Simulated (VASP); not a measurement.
# BiSb in VASP: further runs

BiSb is run at these levels: PBE+D3(BJ); tasks: single point.

All numbers are computed with VASP 6.6.1; they aren't measurements. Logs are shortened: lines on timing, memory, paths and dates and some standing lists are left out, and cuts for length are marked.

## 1. The cell of the first run

The cell holds a slab with vacuum, 2 atoms: a = 4.270 Å, b = 4.270 Å, c = 28.000 Å, α = 90.00°, β = 90.00°, γ = 120.00°.

## 2. Single point, PBE+D3(BJ)

Input file INCAR:

```
ALGO = Normal ; DIPOL = 0.5 0.5 0.500
EDIFF = 1E-6 ; ENCUT = 400
GGA = PE ; GGA_COMPAT = False
IDIPOL = 3 ; ISIF = 2
ISMEAR = 0 ; IVDW = 12
LASPH = True ; LCHARG = False
LDIPOL = True ; LREAL = False
LWAVE = False ; NBANDS = 17
NELM = 120 ; NELMDL = -8
PREC = Accurate ; SIGMA = 0.02
```

Input file KPOINTS:

```
k-points
0
Gamma
  9 9 1
```

Input file POSCAR:

```
BiSb
1.0
    4.2700000000      0.0000000000      0.0000000000
   -2.1350000000      3.6979284742      0.0000000000
    0.0000000000      0.0000000000     28.0000000000
Sb Bi
1 1
Direct
    0.3333333333      0.6666666667      0.5195000000
    0.6666666667      0.3333333333      0.4805000000
```

Potentials or basis: VASP PAW PBE potentials, release 64 (Sb, Bi_d).

On the command line:

```sh
$ cat potpaw_PBE.64/Sb/POTCAR potpaw_PBE.64/Bi_d/POTCAR > POTCAR
$ mpirun -np 1 vasp_std > vasp.out
```

OUTCAR:

```text
EDIFF = 1E-6
   ENCUT = 400
   GGA = PE
   ISIF = 2
   ISMEAR = 0
   IVDW = 12
   LASPH = True
   LREAL = False
   NELM = 120
   NELMDL = -8
   PREC = Accurate
 IVDW          = 12

 ion  position               nearest neighbor table
   1  0.333  0.667  0.520-   2 2.70   2 2.70   2 2.70
   2  0.667  0.333  0.480-   1 2.70   1 2.70   1 2.70

  LATTYP: Found a hexagonal cell.
 ALAT       =     4.2700000000
 C/A-ratio  =     6.5573770492

  Lattice vectors:

 A1 = (   4.2700000000,   0.0000000000,   0.0000000000)
 A2 = (  -2.1350000000,   3.6979284742,   0.0000000000)
 A3 = (   0.0000000000,   0.0000000000,  28.0000000000)

Analysis of symmetry for initial positions (statically):
=====================================================================
 Subroutine PRICEL returns:
 Original cell was already a primitive cell.

 Routine SETGRP: Setting up the symmetry group for a
 hexagonal supercell.

 Subroutine GETGRP returns: Found  6 space group operations
 (whereof  6 operations were pure point group operations)
 out of a pool of 24 trial point group operations.

The static configuration has the point symmetry C_3v.

Analysis of symmetry for dynamics (positions and initial velocities):
=====================================================================
 Subroutine PRICEL returns:
 Original cell was already a primitive cell.

 Routine SETGRP: Setting up the symmetry group for a
 hexagonal supercell.

 Subroutine GETGRP returns: Found  6 space group operations
 (whereof  6 operations were pure point group operations)
 out of a pool of 24 trial point group operations.

The dynamic configuration has the point symmetry C_3v.

 Subroutine INISYM returns: Found  6 space group operations
 (whereof  6 operations are pure point group operations),
 and found     1 'primitive' translations

----------------------------------------------------------------------------------------

                                     Primitive cell

  volume of cell :     442.1243

  direct lattice vectors                    reciprocal lattice vectors
     4.270000000  0.000000000  0.000000000     0.234192037  0.135210836  0.000000000
    -2.135000000  3.697928474  0.000000000     0.000000000  0.270421672  0.000000000
     0.000000000  0.000000000 28.000000000     0.000000000  0.000000000  0.035714286

  length of vectors
     4.270000000  4.270000000 28.000000000     0.270421672  0.270421672  0.035714286

  position of ions in fractional coordinates (direct lattice)
     0.333333333  0.666666667  0.519500000
     0.666666667  0.333333333  0.480500000

[... 63 lines left out ...]
   EDIFF  = 0.1E-05   stopping-criterion for ELM
   LREAL  =      F    real-space projection
[... 7 lines left out ...]
   TEBEG  =    0.0;   TEEND  =   0.0 temperature during run
   PSTRESS=    0.0 pullay stress
   NELECT =      20.0000    total number of electrons
   NUPDOWN=      -1.0000    fix difference up-down
   EMIN   =  10.00;   EMAX   =-10.00  energy-range for DOS
   EFERMI =   0.00;   METHOD = LEGACY
   ISMEAR =     0;   SIGMA  =   0.02  broadening in eV -4-tet -1-fermi 0-gaus
   EFERMI_NEDOS =   21; number of points for ismear=-14 and -15
   IALGO  =     38    algorithm
   IMIX   =      4    mixing-type and parameters
     AMIX     =   0.40;   BMIX     =  1.00
     AMIX_MAG =   1.60;   BMIX_MAG =  1.00
  volume/ion in A,a.u.               =     221.06      1491.80
  Fermi-wavevector in a.u.,A,eV,Ry     =   0.583315  1.102306  4.629474  0.340257
  Thomas-Fermi vector in A             =   1.628567
   LORBIT       =      0    0 simple, 1 ext, 2 COOP (PROOUT), +10 PAW based schemes
   GGA     = PE    functional components
   LHFCALC =     F    Hartree Fock is set to
   AEXX    =    0.0000 exact exchange contribution
   IVDW    =    12    specifies the selected vdW correction
   LEPSILON=     F    determine dielectric tensor
   LRPA    =     F    only Hartree local field effects (RPA)
 non-spin polarized calculation
 Gauss-broadening in eV      SIGMA  =   0.02
  energy-cutoff  :      400.00
  volume of cell :      442.12
 maximum number of plane-waves:      8077
 NGX is ok and might be reduce to    28
   NGX = 13   NGY = 13   NGZ = 91

 dipolmoment           0.000000      0.000000     -0.000001 electrons x Angstroem

 number of electron      20.0000005 magnetization

 dipolmoment           0.000000      0.000000      0.059017 electrons x Angstroem

 Free energy of the ion-electron system (eV)
  ---------------------------------------------------
  ext. energy  EPLUGINS =         0.00000000
  ---------------------------------------------------
  free energy    TOTEN  =        -6.43289140 eV

  energy without entropy =       -6.43289140  energy(sigma->0) =       -6.43289140

 E-fermi :  -2.3983     XC(G=0):  -1.8388

 val. band max:       -2.4700784176   @ k =   0.1111   0.1111   0.0000
 cond. band min:      -2.3299005741   @ k =   0.0000   0.0000   0.0000
 fundamental gap:      0.1401778434
 Fermi energy:        -2.3983118995

 k-point     1 :       0.0000    0.0000    0.0000
  band No.  band energies     occupation
      1     -25.7977      2.00000
      2     -25.7977      2.00000
      3     -25.6759      2.00000
      4     -25.6759      2.00000
      5     -25.6658      2.00000
      6     -16.2719      2.00000
[... 217 lines left out ...]
      4     -25.6834      2.00000
      5     -25.6425      2.00000
      6     -14.1438      2.00000
[... 9 lines left out ...]
     16       3.2674      0.00000
     17       4.1135      0.00000

------------------------ aborting loop because EDIFF is reached ----------------------------------------

 vacuum level on the upper side and lower side of the slab       (xc-potential included)         0.325        -0.337

 Edisp (eV)   -0.45242

 E8    (eV) :    -0.2322

  FORCE on cell =-STRESS in cart. coord.  units (eV):
  Direction    XX          YY          ZZ          XY          YZ          ZX
  --------------------------------------------------------------------------------------
  -------------------------------------------------------------------------------------
  Total       6.98203     6.98203     4.35199    -0.00000     0.00000     0.00000
  in kB      25.30160    25.30160    15.77080    -0.00000     0.00000     0.00000
  external pressure =       22.12 kB  Pullay stress =        0.00 kB

 VOLUME and BASIS-vectors are now :
 -----------------------------------------------------------------------------
  energy-cutoff  :      400.00
  volume of cell :      442.12
      direct lattice vectors                 reciprocal lattice vectors
     4.270000000  0.000000000  0.000000000     0.234192037  0.135210836  0.000000000
    -2.135000000  3.697928474  0.000000000     0.000000000  0.270421672  0.000000000
     0.000000000  0.000000000 28.000000000     0.000000000  0.000000000  0.035714286

 POSITION                                       TOTAL-FORCE (eV/Angst)
 -----------------------------------------------------------------------------------
     -0.00000      2.46529     14.54600        -0.000000     -0.000000      4.009425
      2.13500      1.23264     13.45400         0.000000      0.000000     -4.009425
 -----------------------------------------------------------------------------------
    total drift:                               -0.000002      0.000001     -0.000190

  FREE ENERGIE OF THE ION-ELECTRON SYSTEM (eV)
  ---------------------------------------------------
  free  energy   TOTEN  =        -6.8853146300 eV

  energy  without entropy=       -6.8853146258  energy(sigma->0) =       -6.88531463

 vacuum level on the upper side and lower side of the slab         1.983         1.306
```

stdout:

```text
POSCAR found type information on POSCAR SbBi
 POSCAR found :  2 types and       2 ions
 scaLAPACK will be used
 LDA part: xc-table for (Slater+PW92), standard interpolation
 POSCAR, INCAR and KPOINTS ok, starting setup
 FFT: planning ... GRIDC
 FFT: planning ... GRID_SOFT
 FFT: planning ... GRID
 WAVECAR not read
 entering main loop
```

It took 1.7 min on 1 thread of Intel Xeon 8481C, shared host; peak memory 0.38 GiB.

Results:

```
Free energy                : -6.8853 eV
Largest force              : 4.009 eV/Å
Band gap on the k mesh     : 0.14 eV (least direct gap 0.28 eV)
Dispersion energy per atom : -0.226 eV
```

Forces in eV/Å, atoms in the order of the input:
```
Sb   0.000  0.000  4.009
Bi   0.000  0.000 -4.009
```

Levels at points of the mesh, in eV from the valence-band top:
```csv
k point,band 7,band 8,band 9,band 10,band 11,band 12,band 13,band 14
"(0.00, 0.00, 0.00)",-6.57,-2.00,-2.00,-1.17,0.14,1.85,1.85,3.46
```

Caveat: spin-orbit coupling is left out, which moves the levels of the heavy elements.

## 3. Single point, PBE+D3(BJ)

This run uses another cell than the first one.

Input file INCAR:

```
SYSTEM = BiSb
PREC     = Accurate       ! precision mode
ENCUT    = 400            ! plane-wave cutoff, eV
EDIFF    = 1E-6           ! SCF threshold, eV
ISMEAR   = 0              ! smearing method
SIGMA    = 0.02           ! smearing width, eV
LREAL    = .FALSE.        ! projectors in reciprocal space
LASPH    = .TRUE.         ! aspherical terms in the spheres
NELM     = 120            ! most SCF steps
ALGO     = Normal         ! electronic algorithm
ISIF     = 2              ! what is computed and relaxed
LWAVE    = .FALSE.        ! write WAVECAR
LCHARG   = .FALSE.        ! write CHGCAR
LDIPOL   = .TRUE.       
IDIPOL   = 3            
DIPOL    = 0.5 0.5 0.500
GGA      = PE             ! functional
IVDW     = 12             ! dispersion correction
NBANDS   = 17             ! bands
GGA_COMPAT= .FALSE.      
NELMDL   = -8
```

Input file KPOINTS:

```
regular mesh
0
G
  9 9 1
  0 0 0
```

Input file POSCAR:

```
BiSb
1.0
    4.3510000000      0.0000000000      0.0000000000
   -2.1755000000      3.7680765319      0.0000000000
    0.0000000000      0.0000000000     28.0000000000
Sb Bi
1 1
Direct
    0.3333333333      0.6666666667      0.5195000000
    0.6666666667      0.3333333333      0.4805000000
```

Potentials or basis: VASP PAW PBE potentials, release 64 (Sb, Bi_d).

On the command line:

```sh
$ cat potpaw_PBE.64/Sb/POTCAR potpaw_PBE.64/Bi_d/POTCAR > POTCAR
$ mpirun -np 1 vasp_std > vasp.out
```

Run time: 95 s. Hardware: 1 thread of Intel Xeon 8481C, shared host; peak memory 0.38 GiB.

Results (log left out):

| Item | Value |
| --- | --- |
| Free energy | -7.1177 eV |
| Largest force | 3.370 eV/Å |
| Band gap on the k mesh | 0.14 eV (least direct gap 0.46 eV) |
| Dispersion energy per atom | -0.217 eV |

Forces on the atoms (eV/Å):
```
Sb   0.000  0.000  3.370
Bi   0.000  0.000 -3.370
```

Levels at points of the mesh, in eV from the valence-band top:
```tsv
k point	band 7	band 8	band 9	band 10	band 11	band 12	band 13	band 14
(0.00, 0.00, 0.00)	-6.62	-2.02	-2.02	-1.29	0.19	1.76	1.76	3.47
```

Caveat: spin-orbit coupling is left out, which moves the levels of the heavy elements.

## 4. Single point, PBE+D3(BJ)

This run uses another cell than the first one.

Input file INCAR:

```
ALGO = Normal
DIPOL = 0.5 0.5 0.500
EDIFF = 1E-6
ENCUT = 400
GGA = PE
GGA_COMPAT = False
IDIPOL = 3
ISIF = 2
ISMEAR = 0
IVDW = 12
LASPH = True
LCHARG = True
LDIPOL = True
LELF = True
LREAL = False
LVACPOTAV = True
LVHAR = True
LWAVE = False
NBANDS = 17
NELM = 120
NELMDL = -8
PREC = Accurate
SIGMA = 0.02
```

Input file KPOINTS:

```
k-points
0
Gamma
  9 9 1
```

Input file POSCAR:

```
BiSb
1.0
    4.3510000000      0.0000000000      0.0000000000
   -2.1755000000      3.7680765319      0.0000000000
    0.0000000000      0.0000000000     28.0000000000
Sb Bi
1 1
Direct
    0.3333333333      0.6666666667      0.5065000000
    0.6666666667      0.3333333333      0.4935000000
```

On the command line:

```sh
$ cat potpaw_PBE.64/Sb/POTCAR potpaw_PBE.64/Bi_d/POTCAR > POTCAR
$ mpirun -np 1 vasp_std > vasp.out
```

Run time: 1.7 min. Hardware: 1 thread of Intel Xeon 8481C, shared host; peak memory 0.4 GiB.

It converged, with:

- Free energy: -4.8198 eV
- Largest force: 2.000 eV/Å
- Band gap on the k mesh: zero (bands 10 and 11 overlap by 0.41 eV)
- Dispersion energy per atom: -0.221 eV

Forces on the atoms (eV/Å):
```
Sb   0.000  0.000  2.000
Bi   0.000  0.000 -2.000
```

Levels at points of the mesh, in eV from the Fermi level:
| k point | band 6 | band 7 | band 8 | band 9 | band 10 | band 11 | band 12 | band 13 | band 14 | band 15 |
| --- | --- | --- | --- | --- | --- | --- | --- | --- | --- | --- |
| (0.00, 0.00, 0.00) | -14.22 | -4.92 | -3.03 | -2.84 | -2.84 | 2.00 | 2.00 | 2.15 | 3.77 | 3.95 |

Caveat: spin-orbit coupling is left out, which moves the levels of the heavy elements.

## 5. Single point, PBE+D3(BJ)

This run uses another cell than the first one.

Input file INCAR:

```
  PREC = Accurate
  ENCUT = 400
  EDIFF = 1E-6
  ISMEAR = 0
  SIGMA = 0.02
  LREAL = False
  LASPH = True
  NELM = 120
  ALGO = Normal
  ISIF = 2
  LWAVE = False
  LCHARG = False
  LDIPOL = True
  IDIPOL = 3
  DIPOL = 0.5 0.5 0.500
  GGA = PE
  IVDW = 12
  NBANDS = 17
  GGA_COMPAT = False
  NELMDL = -8
```

Input file KPOINTS:

```
Automatic mesh
0
Gamma
  9 9 1
```

Input file POSCAR:

```
BiSb
1.0
    3.9480000000      0.0000000000      0.0000000000
   -1.9740000000      3.4190682941      0.0000000000
    0.0000000000      0.0000000000     28.0000000000
Sb Bi
1 1
Direct
    0.3333333333      0.6666666667      0.5195000000
    0.6666666667      0.3333333333      0.4805000000
```

On the command line:

```sh
$ cat potpaw_PBE.64/Sb/POTCAR potpaw_PBE.64/Bi_d/POTCAR > POTCAR
$ mpirun -np 1 vasp_std > vasp.out
```

Run time: 1.8 min. Hardware: 1 thread of Intel Xeon 8481C, shared host; peak memory 0.4 GiB.

The run converged. Its results:

* Free energy: -5.2605 eV
* Largest force: 8.163 eV/Å
* Band gap on the k mesh: zero (bands 10 and 11 overlap by 0.05 eV)
* Dispersion energy per atom: -0.268 eV

Forces in eV/Å, atoms in the order of the input:
```
Sb   0.000  0.000  8.163
Bi   0.000  0.000 -8.163
```

Levels at points of the mesh, in eV from the Fermi level:
```tsv
k point	band 8	band 9	band 10	band 11	band 12	band 13
(0.00, 0.00, 0.00)	-1.77	-1.77	-0.28	-0.07	2.26	2.26
```

Caveat: spin-orbit coupling is left out, which moves the levels of the heavy elements.

## 6. Overview

```tsv
cell	gap on the mesh (eV)	largest force (eV/Å)
a = 4.270, b = 4.270, c = 28.000 Å, angles 90.0, 90.0, 120.0°, 2 atoms, atomic positions A	0.14	4.01
a = 4.351, b = 4.351, c = 28.000 Å, angles 90.0, 90.0, 120.0°, 2 atoms, atomic positions A	0.14	3.37
a = 4.351, b = 4.351, c = 28.000 Å, angles 90.0, 90.0, 120.0°, 2 atoms, atomic positions B	none	2.00
a = 3.948, b = 3.948, c = 28.000 Å, angles 90.0, 90.0, 120.0°, 2 atoms, atomic positions A	none	8.16
```

Alike in all rows: task single point; level PBE+D3(BJ); potentials or basis VASP PAW PBE potentials, release 64 (Sb, Bi_d); no spin polarisation; k mesh 9 × 9 × 1; cutoff (eV) 400; smearing gaussian 0.02 eV.

Caveats: spin-orbit coupling is left out, which moves the levels of the heavy elements.

Absolute energies hang on the potentials; compare differences alone.

The gap in the log of VASP goes by the Fermi energy; the results here count the filled bands.